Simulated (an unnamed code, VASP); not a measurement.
## Two plane-wave programs on HgTe

File INCAR:

```
ALGO = Normal
EDIFF = 1E-7
ENCUT = 520
GGA = PS
ISIF = 2
ISMEAR = 0
LASPH = T
LCHARG = F
LREAL = F
LWAVE = F
NBANDS = 16
NELM = 80
PREC = Accurate
SIGMA = 0.15
```

File KPOINTS:

```
k-points
0
Gamma
  16 16 16
```

The input POSCAR:

```
HgTe
1.0
    0.0000000000      3.3372833822      3.1744890708
    3.3372833822      0.0000000000      3.1744890708
    3.3372833822      3.3372833822      0.0000000000
Hg Te
1 1
Direct
    0.0000000000      0.0000000000      0.0000000000
    0.7500000000      0.7500000000      0.7500000000
```

Input for the unnamed code:

```yaml
crystal:
  lattice:
    - [0.0, 3.3372833822, 3.1744890708]
    - [3.3372833822, 0.0, 3.1744890708]
    - [3.3372833822, 3.3372833822, 0.0]
  atoms:
    - { symbol: Hg, position: [0.0, 0.0, 0.0] }
    - { symbol: Te, position: [0.75, 0.75, 0.75] }
basis:
  ecutwfc: 420
kpoints:
  mp_grid: { grid: [16, 16, 16] }
hamiltonian:
  xc: pbesol
scf:
  occupations: { method: gaussian, width: 0.15 }
output:
  forces: true
  stress: true
  eigenvalues: true
```

Change from the starting cell: strain +0.025 along x and y, -0.025 along z, atoms carried along.

Alike in both runs: task single point; functional PBEsol; k mesh 16 × 16 × 16; occupations gaussian, width 0.15 eV; no spin polarisation.

|  | VASP | unnamed code |
| --- | --- | --- |
| version | VASP 6.6.1 | unnamed code |
| potentials or method | VASP PAW PBE potentials, release 64 (Hg, Te) | scalar-relativistic, plane waves, PAW |
| plane-wave cutoff (eV) | 520 | 420 |
| valence electrons in the cell | 18 | 36 |

|  | VASP | unnamed code | unnamed code less VASP |
| --- | --- | --- | --- |
| gap on the k mesh at the Fermi level (eV) | none | none | - |
| pressure (GPa) | -0.9 | -1.0 | -0.09 |
| traceless stress, the component that is largest in VASP (GPa) | 0.51 | 0.51 | +0.001 |

VASP's potentials were made for PBE, not for PBEsol. A gap of «none» marks a metal or a gap that the smearing closes. The functional is the same, so the differences come from potentials, cutoffs and numerics. VASP's potentials hold 18 valence electrons a cell and the unnamed code's 36, so a difference there can come from the potentials and not from the codes.

Neither program's run includes spin-orbit coupling.

Time and hardware:

- unnamed code: 26 s of wall time on 2 threads of an Intel Xeon at 2.7 GHz, started by `dft run input.yaml --threads 2 --pin off --max-ram 5120MiB --backend cpu --events-out ev --progress --plain --runs-dir out`.

Each time is that of a single run on a shared host, so it is rough. A run may also have computed things that aren't shown. The unnamed code was a development build.
